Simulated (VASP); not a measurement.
Set up this calculation in VASP 6.6.1, as the native input.

```
Task                   : electric field gradients
Functional             : PBE
Potentials or basis    : VASP PAW PBE potentials, release 64 (P)
Cutoff                 : 400 eV
k mesh                 : 21 × 21 × 21
Occupations            : fermi-dirac, width 0.03 eV
Spin                   : no spin polarisation
Dipole correction      : no
Further INCAR settings : ALGO = Normal; EDIFF = 1e-08; NBANDS = 8
```

The structure of P lies in POSCAR:

```
P
1.0
    2.4463354221      0.0000000000      0.0000000000
    0.0000000000      2.4463354221      0.0000000000
    0.0000000000      0.0000000000      2.4463354221
P
1
Direct
    0.0000000000      0.0000000000      0.0000000000
```

The input as run:

INCAR

```
ALGO = Normal
EDIFF = 1E-8
ENCUT = 400
GGA = PE
GGA_COMPAT = F
ISIF = 2
ISMEAR = -1
LASPH = T
LCHARG = F
LEFG = T
LREAL = F
LWAVE = F
NBANDS = 8
NELM = 120
PREC = Accurate
SIGMA = 0.03
```

KPOINTS

```
k-points
0
Gamma
  21 21 21
```

Potentials or basis: VASP PAW PBE potentials, release 64 (P).

Launch:

```console
$ cat potpaw_PBE.64/P/POTCAR > POTCAR
$ mpirun -np 1 vasp_std > vasp.out
```

It gave:

The pressure is 0.0 GPa.

Caveat: without QUAD_EFG the Cq values of the log hold for a quadrupole moment of 1 mb, not for the nuclei.

Wall time 15 s on 1 thread of Intel Xeon 8259CL, on a shared host, peak memory 0.12 GiB.
